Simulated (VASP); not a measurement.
# Co (Fm-3m) in VASP: notebook

Runs on Co. Level: PBE. Tasks: single point, relaxation of cell and atoms.

Program: VASP 6.6.1. These are calculated values, not measurements. Logs are shortened: lines on timing, memory, paths and dates and some standing lists are left out, and cuts for length are marked.

**1. The cell of the first run**

It takes space group Fm-3m (No. 225, cubic). The conventional cell has a = 3.411 Å, b = 3.411 Å, c = 3.411 Å, α = 90.00°, β = 90.00°, γ = 90.00°. Within 3.2 Å of Co (site symmetry m-3m) lie 12 Co at 2.41 Å.

This isn't the form of Co at room conditions, which is hcp.

**2. Single point, PBE (9.92 Å³/atom)**

The input, INCAR:

```
SYSTEM = Co
PREC = Accurate ; ENCUT = 690
EDIFF = 1E-6 ; ISMEAR = -1
SIGMA = 0.1 ; LREAL = .FALSE.
LASPH = .TRUE. ; NELM = 120
ALGO = Normal ; ISIF = 2
LWAVE = .FALSE. ; LCHARG = .TRUE.
GGA = PE ; LELF = .TRUE.
LVHAR = .TRUE. ; NBANDS = 14
GGA_COMPAT = .FALSE.
```

The input, KPOINTS:

```
regular mesh
0
G
  18 18 18
  0 0 0
```

The input, POSCAR:

```
Co
1.0
    0.0000000000      1.7055420891      1.7055420891
    1.7055420891      0.0000000000      1.7055420891
    1.7055420891      1.7055420891      0.0000000000
Co
1
Direct
    0.0000000000      0.0000000000      0.0000000000
```

Potentials or basis: VASP PAW PBE potentials, release 64 (Co_sv).

On the command line:

```
> cat potpaw_PBE.64/Co_sv/POTCAR > POTCAR
> mpirun -np 1 vasp_std > vasp.out
```

OUTCAR:

```text
SYSTEM = Co
   PREC = Accurate
   ENCUT = 690
   EDIFF = 1E-6
   ISMEAR = -1
   LREAL = .FALSE.
   LASPH = .TRUE.
   NELM = 120
   ISIF = 2
   GGA = PE

 ion  position               nearest neighbor table
   1  0.000  0.000  0.000-

  LATTYP: Found a face centered cubic cell.
 ALAT       =     3.4110841782

  Lattice vectors:

 A1 = (   0.0000000000,   1.7055420891,   1.7055420891)
 A2 = (   1.7055420891,   0.0000000000,   1.7055420891)
 A3 = (   1.7055420891,   1.7055420891,   0.0000000000)

Analysis of symmetry for initial positions (statically):
=====================================================================
 Subroutine PRICEL returns:
 Original cell was already a primitive cell.

 Routine SETGRP: Setting up the symmetry group for a
 face centered cubic supercell.

 Subroutine GETGRP returns: Found 48 space group operations
 (whereof 48 operations were pure point group operations)
 out of a pool of 48 trial point group operations.

The static configuration has the point symmetry O_h .

Analysis of symmetry for dynamics (positions and initial velocities):
=====================================================================
 Subroutine PRICEL returns:
 Original cell was already a primitive cell.

 Routine SETGRP: Setting up the symmetry group for a
 face centered cubic supercell.

 Subroutine GETGRP returns: Found 48 space group operations
 (whereof 48 operations were pure point group operations)
 out of a pool of 48 trial point group operations.

The dynamic configuration has the point symmetry O_h .

 Subroutine INISYM returns: Found 48 space group operations
 (whereof 48 operations are pure point group operations),
 and found     1 'primitive' translations

----------------------------------------------------------------------------------------

                                     Primitive cell

  volume of cell :       9.9224

  direct lattice vectors                    reciprocal lattice vectors
     0.000000000  1.705542089  1.705542089    -0.293161924  0.293161924  0.293161924
     1.705542089  0.000000000  1.705542089     0.293161924 -0.293161924  0.293161924
     1.705542089  1.705542089  0.000000000     0.293161924  0.293161924 -0.293161924

  length of vectors
     2.412000754  2.412000754  2.412000754     0.507771347  0.507771347  0.507771347

  position of ions in fractional coordinates (direct lattice)
     0.000000000  0.000000000  0.000000000

  ion indices of the primitive-cell ions
   primitive index   ion index
                 1           1

----------------------------------------------------------------------------------------

 KPOINTS: regular mesh

Automatic generation of k-mesh.
 Grid dimensions read from file:
 generate k-points for:   18   18   18

 Generating k-lattice:

  Cartesian coordinates                     Fractional coordinates (reciprocal lattice)
    -0.016286774  0.016286774  0.016286774     0.055555556  0.000000000  0.000000000
     0.016286774 -0.016286774  0.016286774     0.000000000  0.055555556  0.000000000
     0.016286774  0.016286774 -0.016286774     0.000000000  0.000000000  0.055555556

  Length of vectors
     0.028209519  0.028209519  0.028209519

  Shift w.r.t. Gamma in fractional coordinates (k-lattice)
     0.000000000  0.000000000  0.000000000

 Subroutine IBZKPT returns following result:
 ===========================================

 Found    195 irreducible k-points:

 Following reciprocal coordinates:
            Coordinates               Weight
  0.000000  0.000000  0.000000      1.000000
  0.055556  0.000000  0.000000      8.000000
  0.111111  0.000000  0.000000      8.000000
  0.166667  0.000000  0.000000      8.000000
  0.222222  0.000000  0.000000      8.000000
  0.277778  0.000000  0.000000      8.000000
[... 16 lines left out ...]
 -0.277778  0.055556  0.000000     24.000000
 -0.222222  0.055556  0.000000     24.000000
 [... further k-points ...]
   k-points           NKPTS =    195   k-points in BZ     NKDIM =    195   number of bands    NBANDS=     14
   number of dos      NEDOS =    301   number of ions     NIONS =      1
   total plane-waves  NPLWV =  13824
   dimension x,y,z NGX =    24 NGY =   24 NGZ =   24
   dimension x,y,z NGXF=    48 NGYF=   48 NGZF=   48
   ions per type =               1
   NGX,Y,Z   is equivalent  to a cutoff of  16.54, 16.54, 16.54 a.u.
   NGXF,Y,Z  is equivalent  to a cutoff of  33.08, 33.08, 33.08 a.u.
 SYSTEM =  Co
   PREC   = accura    normal or accurate (medium, high low for compatibility)
   ISTART =      0    job   : 0-new  1-cont  2-samecut
   ICHARG =      2    charge: 1-file 2-atom 10-const
   ISPIN  =      1    spin polarized calculation?
   LNONCOLLINEAR =      F non collinear calculations
   LSORBIT =      F    spin-orbit coupling
   LASPH  =      T    aspherical Exc in radial PAW
   ENCUT  =  690.0 eV  50.71 Ry    7.12 a.u.   5.17  5.17  5.17*2*pi/ulx,y,z
   NELM   =    120;   NELMIN=  2; NELMDL= -5     # of ELM steps
   EDIFF  = 0.1E-05   stopping-criterion for ELM
   LREAL  =      F    real-space projection
   EDIFFG = 0.1E-04   stopping-criterion for IOM
   NSW    =      0    number of steps for IOM
   IBRION =     -1    ionic relax: 0-MD 1-quasi-New 2-CG
   NFREE  =      0    steps in history (QN), initial steepest desc. (CG)
   ISIF   =      2    stress and relaxation
   ISYM   =      2    0-nonsym 1-usesym 2-fastsym
   POTIM  = 0.5000    time-step for ionic-motion
   TEBEG  =    0.0;   TEEND  =   0.0 temperature during run
   PSTRESS=    0.0 pullay stress
   NELECT =      17.0000    total number of electrons
   NUPDOWN=      -1.0000    fix difference up-down
   EMIN   =  10.00;   EMAX   =-10.00  energy-range for DOS
   EFERMI =   0.00;   METHOD = LEGACY
   ISMEAR =    -1;   SIGMA  =   0.10  broadening in eV -4-tet -1-fermi 0-gaus
   EFERMI_NEDOS =   21; number of points for ismear=-14 and -15
   IALGO  =     38    algorithm
   IMIX   =      4    mixing-type and parameters
     AMIX     =   0.40;   BMIX     =  1.00
     AMIX_MAG =   1.60;   BMIX_MAG =  1.00
  volume/ion in A,a.u.               =       9.92        66.96
  Fermi-wavevector in a.u.,A,eV,Ry     =   1.958929  3.701839 52.211036  3.837403
  Thomas-Fermi vector in A             =   2.984443
   LORBIT       =      0    0 simple, 1 ext, 2 COOP (PROOUT), +10 PAW based schemes
   GGA     = PE    functional components
   LHFCALC =     F    Hartree Fock is set to
   AEXX    =    0.0000 exact exchange contribution
   IVDW    =     0    specifies the selected vdW correction
   LEPSILON=     F    determine dielectric tensor
   LRPA    =     F    only Hartree local field effects (RPA)
 non-spin polarized calculation
  energy-cutoff  :      690.00
  volume of cell :        9.92
 maximum number of plane-waves:       419
 NGX is ok and might be reduce to    24
   NGX = 11   NGY = 11   NGZ = 11

 number of electron      16.9999988 magnetization

 Free energy of the ion-electron system (eV)
  ---------------------------------------------------
  ext. energy  EPLUGINS =         0.00000000
  ---------------------------------------------------
  free energy    TOTEN  =        -6.94966457 eV

  energy without entropy =       -6.87960296  energy(sigma->0) =       -6.91463376

 E-fermi :  13.4190     XC(G=0): -14.4913

 val. band max:       13.4083331970   @ k =  -0.4444   0.4444   0.1111
 cond. band min:      13.4237224886   @ k =  -0.3333   0.2778   0.0556
 fundamental gap:      0.0153892916
 Fermi energy:        13.4190224617

 k-point     1 :       0.0000    0.0000    0.0000
  band No.  band energies     occupation
      1     -81.7961      2.00000
      2     -44.8059      2.00000
      3     -44.8059      2.00000
      4     -44.8059      2.00000
      5       3.9656      2.00000
      6      11.3786      2.00000
      7      11.3786      2.00000
      8      11.3786      2.00000
      9      12.8206      1.99498
     10      12.8206      1.99498
     11      37.0173      0.00000
     12      42.2815      0.00000
     13      42.2815      0.00000
     14      42.2815      0.00000

 k-point     2 :       0.0556    0.0000    0.0000
  band No.  band energies     occupation
      1     -81.7936      2.00000
      2     -44.8197      2.00000
      3     -44.8078      2.00000
      4     -44.8078      2.00000
      5       4.0973      2.00000
      6      11.3331      2.00000
      7      11.4144      2.00000
      8      11.4144      2.00000
      9      12.8036      1.99576
     10      12.8036      1.99576
     11      36.8391      0.00000
     12      40.7207      0.00000
     13      42.0988      0.00000
     14      42.0988      0.00000

 k-point     3 :       0.1111    0.0000    0.0000
  band No.  band energies     occupation
      1     -81.7864      2.00000
      2     -44.8595      2.00000
      3     -44.8131      2.00000
      4     -44.8131      2.00000
      5       4.4853      2.00000
      6      11.2094      2.00000
      7      11.5073      2.00000
      8      11.5073      2.00000
      9      12.7675      1.99704
     10      12.7675      1.99704
     11      35.7858      0.00000
     12      38.9238      0.00000
     13      41.7003      0.00000
     14      41.7003      0.00000

 k-point     4 :       0.1667    0.0000    0.0000
  band No.  band energies     occupation
      1     -81.7755      2.00000
      2     -44.9201      2.00000
      3     -44.8211      2.00000
      4     -44.8211      2.00000
      5       5.1054      2.00000
      6      11.0460      2.00000
      7      11.6099      2.00000
      8      11.6099      2.00000
      9      12.7595      1.99727
     10      12.7595      1.99727
     11      33.4605      0.00000
     12      38.2016      0.00000
     13      41.2767      0.00000
     14      41.2767      0.00000

 k-point     5 :       0.2222    0.0000    0.0000
  band No.  band energies     occupation
      1     -81.7620      2.00000
      2     -44.9948      2.00000
      3     -44.8315      2.00000
      4     -44.8315      2.00000
      5       5.9065      2.00000
      6      10.9086      2.00000
      7      11.6511      2.00000
      8      11.6511      2.00000
      9      12.8476      1.99343
     10      12.8476      1.99343
     11      30.7548      0.00000
[... 276 lines left out ...]
 k-point    22 :      -0.3333    0.0556    0.0000
  band No.  band energies     occupation
      1     -81.7289      2.00000
      2     -45.1671      2.00000
      3     -44.8702      2.00000
      4     -44.8522      2.00000
      5       7.8466      2.00000
      6      11.2441      2.00000
      7      11.4248      2.00000
      8      11.5125      2.00000
      9      13.2475      1.69493
     10      13.7201      0.09393
     11      24.8254      0.00000
     12      35.6437      0.00000
     13      38.9534      0.00000
     14      41.7664      0.00000

 k-point    23 :      -0.2778    0.0556    0.0000
  band No.  band energies     occupation
      1     -81.7415      2.00000
      2     -45.0988      2.00000
      3     -44.8610      2.00000
      4     -44.8414      2.00000
      5       7.1642      2.00000
      6      10.8762      2.00000
      7      11.5404      2.00000
      8      11.6227      2.00000
      9      12.9509      1.98163
     10      13.4073      1.05844
     11      27.2815      0.00000
     12      36.0125      0.00000
     13      39.4441      0.00000
     14      42.5267      0.00000

 k-point    24 :      -0.2222    0.0556    0.0000
  band No.  band energies     occupation
      1     -81.7556      2.00000
      2     -45.0226      2.00000
      3     -44.8498      2.00000
      4     -44.8304      2.00000
      5       6.3009      2.00000
      6      10.8235      2.00000
      7      11.6311      2.00000
      8      11.7027      2.00000
      9      12.7063      1.99840
     10      13.1349      1.88976
     11      29.9288      0.00000
     12      36.4420      0.00000
     13      40.0420      0.00000
     14      42.6936      0.00000

 [... further k-points ...]

------------------------ aborting loop because EDIFF is reached ----------------------------------------

  FORCE on cell =-STRESS in cart. coord.  units (eV):
  Direction    XX          YY          ZZ          XY          YZ          ZX
  --------------------------------------------------------------------------------------
  -------------------------------------------------------------------------------------
  Total        0.6060798      0.6060798      0.6060798     -0.0000000     -0.0000000      0.0000000
  in kB       97.8640214     97.8640214     97.8640214     -0.0000000     -0.0000000      0.0000000
  external PRESSURE =      97.8640214 kB  Pullay stress =       0.0000000 kB

 VOLUME and BASIS-vectors are now :
 -----------------------------------------------------------------------------
  energy-cutoff  :      690.00
  volume of cell :        9.92
      direct lattice vectors                 reciprocal lattice vectors
     0.000000000  1.705542089  1.705542089    -0.293161924  0.293161924  0.293161924
     1.705542089  0.000000000  1.705542089     0.293161924 -0.293161924  0.293161924
     1.705542089  1.705542089  0.000000000     0.293161924  0.293161924 -0.293161924

 POSITION                                       TOTAL-FORCE (eV/Angst)
 -----------------------------------------------------------------------------------
      0.00000      0.00000      0.00000        -0.000000      0.000000      0.000000
 -----------------------------------------------------------------------------------
    total drift:                                0.000000      0.000000     -0.000000

  FREE ENERGIE OF THE ION-ELECTRON SYSTEM (eV)
  ---------------------------------------------------
  free  energy   TOTEN  =        -6.9496645650 eV

  energy  without entropy=       -6.8796029574  energy(sigma->0) =       -6.91463376
```

Wall time 20 s (1 thread of Intel Xeon Platinum 8559C (Emerald Rapids), shared host); peak memory 0.16 GiB.

Results:

```
Free energy            : -6.9497 eV
Pressure               : 9.8 GPa
Band gap on the k mesh : zero (an odd number of electrons rules out a gap without spin polarisation)
```

Caveat: the cell stands under pressure; the run has no spin polarisation. Spin polarisation is off, so any magnetic state and its effect on volume and gap are missing.

(Continued in part 2 of 2.)

The gap in the log of VASP goes by the Fermi energy; the results here count the filled bands.